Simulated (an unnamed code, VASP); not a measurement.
**Two plane-wave programs on SiS3**

```
Si S
1.0
     0.00000    3.17490    3.17490
     3.17490    0.00000    3.17490
     3.17490    3.17490    0.00000
Si S
1 3
Direct
  0.00000 0.00000 0.00000
  0.50000 0.50000 0.50000
  0.25000 0.25000 0.25000
  0.75000 0.75000 0.75000
```

Alike in both runs: functional PBE; k mesh 4 × 4 × 4; occupations gaussian, width 0.1 eV; no spin polarisation.

The unnamed code relaxed the structure, and its values are those at the end. VASP's run is a single point on that final structure, the one shown.

|  | VASP | unnamed code |
| --- | --- | --- |
| version | VASP 6.6.1 | unnamed code |
| potentials or method | VASP PAW PBE potentials, release 64 (Si, S), cutoff 500 eV | scalar-relativistic, plane waves, PAW |
| valence electrons in the cell | 22 | 22 |

```tsv
	VASP	unnamed code	unnamed code less VASP
gap on the k mesh at the Fermi level (eV)	none	none	-
pressure (GPa)	-0.1	0.0	+0.12
```

A gap of «none» marks a metal or a gap that the smearing closes. The functional is the same, so the differences come from potentials, cutoffs and numerics.

The k mesh is coarse, so the values compare programs but aren't converged.
